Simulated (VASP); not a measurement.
V:

```xyz
1
Lattice="-1.4986 1.4986 1.4986 1.4986 -1.4986 1.4986 1.4986 1.4986 -1.4986" Properties=species:S:1:pos:R:3 pbc="T T T"
V     0.0000    0.0000    0.0000
```

| Quantity | Value |
| --- | --- |
| Program | VASP 6.6.1 |
| Task | relaxation of cell and atoms |
| Functional | LDA |
| Potentials or basis | VASP PAW LDA potentials, release 64 (V_sv) |
| Cutoff | 500 eV |
| k mesh | 20 × 20 × 20 |
| Occupations | gaussian, width 0.1 eV |
| Spin | no spin polarisation |

At the start: pressure -12.9 GPa; volume 13.46 Å³/atom.

Q: Where does the relaxation end?

A: Over 4 steps the energy falls by 38.0 meV/atom and the volume is 12.57 Å³/atom (-6.7 %); space group Im-3m (No. 229, to 0.1 Å) before and after.

The path:
| step | energy change (eV) | largest force (eV/Å) | pressure (GPa) | volume (Å³) |
| --- | --- | --- | --- | --- |
| 1 | 0.0000 | 0.0000 | -12.87 | 13.46 |
| 2 | 0.0347 | 0.0000 | 22.72 | 11.46 |
| 3 | -0.0379 | 0.0000 | -0.33 | 12.58 |
| 4 | -0.0380 | 0.0000 | -0.02 | 12.57 |

Final structure:
```yaml
crystal:
  lattice:
    - [-1.46456, 1.46456, 1.46456]
    - [1.46456, -1.46456, 1.46456]
    - [1.46456, 1.46456, -1.46456]
  atoms:
    - { symbol: V, position: [0.00000, 0.00000, 0.00000] }
```

Run time: the LDA cell relaxation behind this needed 41 s of wall time on one MPI rank of Intel Xeon 8481C. Command: `mpirun -np 1 vasp_std > vasp.out`. The host was shared, so the time is rough.
